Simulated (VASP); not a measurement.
# Zr in VASP: single point with PBEsol+D3(BJ)

Aim: the single point of Zr with PBEsol+D3(BJ).

All numbers are computed with VASP 6.6.1; they aren't measurements. Logs are shortened: lines on timing, memory, paths and dates and some standing lists are left out, and cuts for length are marked.

## 1. The cell of the first run

The cell holds a slab with vacuum, 3 atoms: a = 3.140 Å, b = 3.140 Å, c = 25.289 Å, α = 90.00°, β = 90.00°, γ = 120.00°.

## 2. Single point, PBEsol+D3(BJ)

File INCAR:

```
PREC     = Accurate       # precision mode
ENCUT    = 400            # plane-wave cutoff, eV
EDIFF    = 1E-6           # SCF threshold, eV
ISMEAR   = 1              # smearing method
SIGMA    = 0.1            # smearing width, eV
LREAL    = False          # projectors in reciprocal space
LASPH    = True           # aspherical terms in the spheres
NELM     = 120            # most SCF steps
ALGO     = Normal         # electronic algorithm
ISIF     = 2              # what is computed and relaxed
LWAVE    = False          # write WAVECAR
LCHARG   = False          # write CHGCAR
LDIPOL   = True         
IDIPOL   = 3            
DIPOL    = 0.5 0.5 0.375
GGA      = PS             # functional
IVDW     = 12             # dispersion correction
NBANDS   = 25             # bands
GGA_COMPAT= False        
NELMDL   = -8
```

File KPOINTS:

```
Automatic mesh
0
Gamma
  12 12 1
```

File POSCAR:

```
Zr
1.0
    1.5697548269      2.7188951157      0.0000000000
   -3.1395096538      0.0000000000      0.0000000000
    0.0000000000      0.0000000000     25.2891205146
Zr
3
Direct
    0.3333333333      0.6666666667      0.2767988707
    0.6666666667      0.3333333333      0.3738213037
    0.3333333333      0.6666666667      0.4754027019
```

Potentials or basis: VASP PAW PBE potentials, release 64 (Zr_sv).

Run with:

```
cat potpaw_PBE.64/Zr_sv/POTCAR > POTCAR
mpirun -np 1 vasp_std > vasp.out
```

OUTCAR:

```text
PREC = Accurate
   ENCUT = 400
   EDIFF = 1E-6
   ISMEAR = 1
   LREAL = False
   LASPH = True
   NELM = 120
   ISIF = 2
   GGA = PS
   IVDW = 12
   NELMDL = -8
 IVDW          = 12

 ion  position               nearest neighbor table
   1  0.333  0.667  0.277-   2 3.05   2 3.05   2 3.05
   2  0.667  0.333  0.374-   1 3.05   1 3.05   1 3.05   3 3.14   3 3.14   3 3.14
   3  0.333  0.667  0.475-   2 3.14   2 3.14   2 3.14

  LATTYP: Found a hexagonal cell.
 ALAT       =     3.1395096539
 C/A-ratio  =     8.0551179333

  Lattice vectors:

 A1 = (   1.5697548269,   2.7188951157,   0.0000000000)
 A2 = (  -3.1395096538,   0.0000000000,   0.0000000000)
 A3 = (   0.0000000000,   0.0000000000,  25.2891205146)

Analysis of symmetry for initial positions (statically):
=====================================================================
 Subroutine PRICEL returns:
 Original cell was already a primitive cell.

 Routine SETGRP: Setting up the symmetry group for a
 hexagonal supercell.

 Subroutine GETGRP returns: Found  6 space group operations
 (whereof  6 operations were pure point group operations)
 out of a pool of 24 trial point group operations.

The static configuration has the point symmetry C_3v.

Analysis of symmetry for dynamics (positions and initial velocities):
=====================================================================
 Subroutine PRICEL returns:
 Original cell was already a primitive cell.

 Routine SETGRP: Setting up the symmetry group for a
 hexagonal supercell.

 Subroutine GETGRP returns: Found  6 space group operations
 (whereof  6 operations were pure point group operations)
 out of a pool of 24 trial point group operations.

The dynamic configuration has the point symmetry C_3v.

 Subroutine INISYM returns: Found  6 space group operations
 (whereof  6 operations are pure point group operations),
 and found     1 'primitive' translations

----------------------------------------------------------------------------------------

                                     Primitive cell

  volume of cell :     215.8679

  direct lattice vectors                    reciprocal lattice vectors
     1.569754827  2.718895116  0.000000000     0.000000000  0.367796460  0.000000000
    -3.139509654  0.000000000  0.000000000    -0.318521078  0.183898230  0.000000000
     0.000000000  0.000000000 25.289120515     0.000000000  0.000000000  0.039542696

  length of vectors
     3.139509654  3.139509654 25.289120515     0.367796460  0.367796460  0.039542696

[... 75 lines left out ...]
   NELM   =    120;   NELMIN=  2; NELMDL= -8     # of ELM steps
   EDIFF  = 0.1E-05   stopping-criterion for ELM
   LREAL  =      F    real-space projection
[... 7 lines left out ...]
   TEBEG  =    0.0;   TEEND  =   0.0 temperature during run
   PSTRESS=    0.0 pullay stress
   NELECT =      36.0000    total number of electrons
   NUPDOWN=      -1.0000    fix difference up-down
   EMIN   =  10.00;   EMAX   =-10.00  energy-range for DOS
   EFERMI =   0.00;   METHOD = LEGACY
   ISMEAR =     1;   SIGMA  =   0.10  broadening in eV -4-tet -1-fermi 0-gaus
   EFERMI_NEDOS =   21; number of points for ismear=-14 and -15
   IALGO  =     38    algorithm
   IMIX   =      4    mixing-type and parameters
     AMIX     =   0.40;   BMIX     =  1.00
     AMIX_MAG =   1.60;   BMIX_MAG =  1.00
  volume/ion in A,a.u.               =      71.96       485.58
  Fermi-wavevector in a.u.,A,eV,Ry     =   0.901114  1.702858 11.048015  0.812006
  Thomas-Fermi vector in A             =   2.024155
   LORBIT       =      0    0 simple, 1 ext, 2 COOP (PROOUT), +10 PAW based schemes
   GGA     = PS    functional components
   LHFCALC =     F    Hartree Fock is set to
   AEXX    =    0.0000 exact exchange contribution
   IVDW    =    12    specifies the selected vdW correction
   LEPSILON=     F    determine dielectric tensor
   LRPA    =     F    only Hartree local field effects (RPA)
 non-spin polarized calculation
 Methfessel and Paxton  Order N= 1 SIGMA  =   0.10
  energy-cutoff  :      400.00
  volume of cell :      215.87
 maximum number of plane-waves:      3943
   NGX = 11   NGY = 11   NGZ = 83

 dipolmoment           0.000000      0.000000      0.001666 electrons x Angstroem

 number of electron      36.0000000 magnetization

 dipolmoment           0.000000      0.000000     -0.006344 electrons x Angstroem

 Free energy of the ion-electron system (eV)
  ---------------------------------------------------
  ext. energy  EPLUGINS =         0.00000000
  ---------------------------------------------------
  free energy    TOTEN  =       -25.35125851 eV

  energy without entropy =      -25.34742220  energy(sigma->0) =      -25.34997974

 E-fermi :  -0.0480     XC(G=0):  -4.2995

 val. band max:       -0.0548213289   @ k =   0.4167   0.0000   0.0000
 cond. band min:      -0.0303163376   @ k =   0.0833   0.0000   0.0000
 fundamental gap:      0.0245049913
 Fermi energy:        -0.0479666360

 k-point     1 :       0.0000    0.0000    0.0000
  band No.  band energies     occupation
      1     -48.6628      2.00000
      2     -48.6370      2.00000
      3     -48.2020      2.00000
      4     -27.0642      2.00000
      5     -26.7811      2.00000
      6     -26.2296      2.00000
[... 521 lines left out ...]
     24       3.6041      0.00000
     25       3.6778      0.00000

------------------------ aborting loop because EDIFF is reached ----------------------------------------

 vacuum level on the upper side and lower side of the slab       (xc-potential included)        -0.227        -0.083

 Edisp (eV)   -1.15209

 E8    (eV) :    -0.8694

  FORCE on cell =-STRESS in cart. coord.  units (eV):
  Direction    XX          YY          ZZ          XY          YZ          ZX
  --------------------------------------------------------------------------------------
  -------------------------------------------------------------------------------------
  Total      -2.27723    -2.27723    -0.76639     0.00000     0.00000     0.00000
  in kB     -16.90168   -16.90168    -5.68815     0.00000     0.00000     0.00000
  external pressure =      -13.16 kB  Pullay stress =        0.00 kB

 VOLUME and BASIS-vectors are now :
 -----------------------------------------------------------------------------
  energy-cutoff  :      400.00
  volume of cell :      215.87
      direct lattice vectors                 reciprocal lattice vectors
     1.569754827  2.718895116  0.000000000     0.000000000  0.367796460  0.000000000
    -3.139509654  0.000000000  0.000000000    -0.318521078  0.183898230  0.000000000
     0.000000000  0.000000000 25.289120515     0.000000000  0.000000000  0.039542696

 POSITION                                       TOTAL-FORCE (eV/Angst)
 -----------------------------------------------------------------------------------
     -1.56975      0.90630      7.00000         0.000000      0.000000     -0.034858
      0.00000      1.81260      9.45361         0.000000      0.000000      0.314912
     -1.56975      0.90630     12.02252        -0.000000     -0.000000     -0.280054
 -----------------------------------------------------------------------------------
    total drift:                                0.000000      0.000000      0.000054

  FREE ENERGIE OF THE ION-ELECTRON SYSTEM (eV)
  ---------------------------------------------------
  free  energy   TOTEN  =       -26.5033504945 eV

  energy  without entropy=      -26.4995141777  energy(sigma->0) =      -26.50207172

 vacuum level on the upper side and lower side of the slab         4.052         4.192
```

Run time: 86 s. Hardware: 1 thread of Intel Xeon 8481C, shared host; peak memory 0.27 GiB.

Results:

| Quantity | Value |
| --- | --- |
| Free energy | -26.5034 eV |
| Largest force | 0.315 eV/Å |
| Band gap on the k mesh | zero (bands 18 and 19 overlap by 1.04 eV) |
| Dispersion energy per atom | -0.384 eV |

Forces in eV/Å, atoms in the order of the input:
```
Zr   0.000  0.000 -0.035
Zr   0.000  0.000  0.315
Zr   0.000  0.000 -0.280
```

Caveat: the PAW data sets were made with another functional, which shifts forces and pressure a little.

The gap in the log of VASP goes by the Fermi energy; the results here count the filled bands.